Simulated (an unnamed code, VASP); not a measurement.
Two plane-wave programs on PtSe2

```xyz
3
Lattice="3.5547 0.0000 0.0000 -1.7773 3.0784 0.0000 0.0000 0.0000 30.0621" Properties=species:S:1:pos:R:3 pbc="T T T"
Pt    0.0000    0.0000    9.0000
Se    0.0000    2.0523   10.4013
Se    1.7773    1.0261    7.5987
```

Change from the starting cell: hydrostatic strain -4.0%.

Alike in both runs: task single point; functional PBE; k mesh 12 × 12 × 1; occupations fermi-dirac, width 0.02 eV; no spin polarisation.

|  | VASP | unnamed code |
| --- | --- | --- |
| version | VASP 6.6.1 | unnamed code |
| potentials or method | VASP PAW PBE potentials, release 64 (Pt, Se) | plane waves, PAW |
| plane-wave cutoff (eV) | 520 | 420 |
| valence electrons in the cell | 22 | 50 |

```csv
,VASP,unnamed code,unnamed code less VASP
gap on the k mesh at the Fermi level (eV),1.05,1.05,+0.008
rms of the force components (eV/Å),0.120,0.119,-0.0010
```

Atom by atom the forces differ by 0.001 eV/Å (rms over components). VASP's potentials hold 22 valence electrons a cell and the unnamed code's 50, so a difference there can come from the potentials and not from the codes. The unnamed code's warnings: xc potential rough in thin density.

Spin-orbit coupling is off throughout.

Run times:

|  | VASP | unnamed code |
| --- | --- | --- |
| wall time | not given | 5.2 s |
| run on | 1 core | 2 threads |
| processor | AMD EPYC 9R45 (Zen 5) | AMD EPYC 7R13 (Zen 3) |
| launch command | `mpirun -np 1 vasp_std > vasp.out` | `dft run input.yaml --threads 2 --pin off --max-ram 20275MiB --backend cpu --events-out ev --progress --plain --runs-dir out` |

Each run was timed once on a shared host, so it is rough. A time includes anything else that the run computed. The unnamed code was a development build.
